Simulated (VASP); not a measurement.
# Al2Cu: relaxation of cell and atoms with PBE

Crystal: Al2Cu.

```
CELL_PARAMETERS angstrom
2.82885 0.00000 0.00000
-1.41443 2.44986 0.00000
0.00000 0.00000 6.35009
ATOMIC_POSITIONS crystal
Al 0.33333 0.66667 0.18430
Al 0.66667 0.33333 0.81570
Cu 0.00000 0.00000 0.50000
```

```yaml
Program: VASP 6.6.1
Task: relaxation of cell and atoms
Functional: PBE
Potentials_or_basis: VASP PAW PBE potentials, release 64 (Al, Cu)
Cutoff: 600 eV
k_mesh: 18 × 18 × 8
Occupations: gaussian, width 0.1 eV
Spin: no spin polarisation
Dipole_correction: no
Further_INCAR_settings: ALGO = Fast; EDIFF = 1e-07; IBRION = 2; EDIFFG = -0.01; NSW = 100; ISIF = 3
```

| Property | Result |
| --- | --- |
| Relaxed volume | 14.79 Å³/atom |
| Relaxed cell | a = 2.866 Å, b = 2.866 Å, c = 6.238 Å, α = 90.00°, β = 90.00°, γ = 120.00° |
| Space group after relaxing (to 0.1 Å) | P-3m1 (No. 164) |
| Energy gained by relaxing | 2.0 meV/atom |
| Ionic steps | 8 |
| Pressure after relaxing | 0.0 GPa |
| Band gap on the k mesh | zero (an odd number of electrons rules out a gap without spin polarisation) |

Forces in eV/Å, atoms in the order of the input:
```
Al   0.000  0.000 -0.002
Al   0.000  0.000  0.002
Cu   0.000  0.000  0.000
```

The path:
| step | energy change (eV) | largest force (eV/Å) | pressure (GPa) | volume (Å³) |
| --- | --- | --- | --- | --- |
| 1 | 0.0000 | 0.0878 | 0.46 | 44.01 |
| 2 | -0.0037 | 0.0161 | -0.07 | 44.28 |
| 3 | -0.0047 | 0.0367 | -0.48 | 44.48 |
| 4 | -0.0047 | 0.0451 | -0.56 | 44.52 |
| 5 | -0.0058 | 0.0350 | 0.20 | 44.24 |
| 6 | -0.0058 | 0.0352 | 0.19 | 44.24 |
| 7 | -0.0060 | 0.0147 | 0.07 | 44.31 |
| 8 | -0.0061 | 0.0023 | -0.03 | 44.38 |

Final structure:
```cif
data_structure
_symmetry_space_group_name_H-M 'P 1'
_symmetry_Int_Tables_number 1
_cell_length_a 2.8659
_cell_length_b 2.8659
_cell_length_c 6.2385
_cell_angle_alpha 90.000
_cell_angle_beta 90.000
_cell_angle_gamma 120.000
_cell_volume 44.38
loop_
_atom_site_label
_atom_site_type_symbol
_atom_site_fract_x
_atom_site_fract_y
_atom_site_fract_z
_atom_site_occupancy
Al1 Al 0.33333 0.66667 0.18377 1
Al2 Al 0.66667 0.33333 0.81623 1
Cu1 Cu 0.00000 0.00000 0.50000 1
```

Levels at points of the mesh, in eV from the Fermi level:
```csv
k point,band 4,band 5,band 6,band 7,band 8,band 9,band 10,band 11,band 12
"(0.00, 0.00, 0.00)",-3.90,-3.53,-3.53,-3.26,-3.26,3.64,5.40,10.99,10.99
"(0.50, 0.00, 0.00)",-4.20,-3.47,-2.73,-2.68,-2.06,-1.00,0.33,0.80,5.75
"(0.00, 0.00, 0.50)",-3.53,-3.53,-3.26,-3.26,-2.96,-0.61,10.65,11.19,11.19
"(0.50, 0.00, 0.50)",-4.03,-3.52,-3.47,-3.16,-2.73,-1.39,2.74,3.91,4.12
```

It took 18 min on 1 thread of AMD EPYC 7R13 Processor (Zen 3), on a shared host, peak memory 0.3 GiB.
